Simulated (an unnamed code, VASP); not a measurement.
## Si: VASP beside the unnamed code

```
Si
1.0
     0.00000    0.00000   -4.98760
     2.62900   -4.55356    0.00000
    -5.25800    0.00000    0.00000
Si
8
Direct
  0.46993 0.50000 0.50000
  0.00000 0.50000 0.50000
  0.50000 0.00000 0.50000
  0.00000 0.00000 0.50000
  0.50000 0.50000 0.00000
  0.00000 0.50000 0.00000
  0.50000 0.00000 0.00000
  0.00000 0.00000 0.00000
```

Alike in both runs: task single point; functional r2SCAN; k mesh 12 × 12 × 12; occupations gaussian, width 0.15 eV; no spin polarisation.

|  | VASP | unnamed code |
| --- | --- | --- |
| version | VASP 6.6.1 | unnamed code |
| potentials or method | VASP PAW PBE potentials, release 64 (Si) | scalar-relativistic, plane waves, PAW |
| plane-wave cutoff (eV) | 520 | 500 |
| valence electrons in the cell | 32 | 32 |

VASP gave:

```
gap on the k mesh at the Fermi level (eV)                     : none
pressure (GPa)                                                : 0.3
traceless stress, the component that is largest in VASP (GPa) : -0.83
rms of the force components (eV/Å)                            : 0.269
```

Problem. What did the unnamed code give for the same quantities?

Solution. gap on the k mesh at the Fermi level (eV): none; pressure (GPa): 0.4; traceless stress, the component that is largest in VASP (GPa): -0.77; rms of the force components (eV/Å): 0.271.

VASP's potentials were made for PBE, not for r2SCAN. Atom by atom the forces differ by 0.002 eV/Å (rms over components). A gap of «none» marks a metal or a gap that the smearing closes. The functional is the same, so the differences come from potentials, cutoffs and numerics.

Cost of the runs:

|  | VASP | unnamed code |
| --- | --- | --- |
| wall time | not given | 41 s |
| run on | 1 core | 1 thread |
| processor | Intel Xeon Platinum 8259CL (Skylake/Cascade Lake) | Intel Xeon Platinum 8488C (Sapphire Rapids) |
| launch command | `mpirun -np 1 vasp_std > vasp.out` | `dft run input.yaml --threads 1 --pin off --max-ram 2560MiB --backend cpu --events-out ev --progress --plain --runs-dir out` |

Each run was timed once on a host shared with other jobs, which can slow it. A run may also have computed things that aren't shown. The unnamed code was a development build. These times show the scale of the cost.
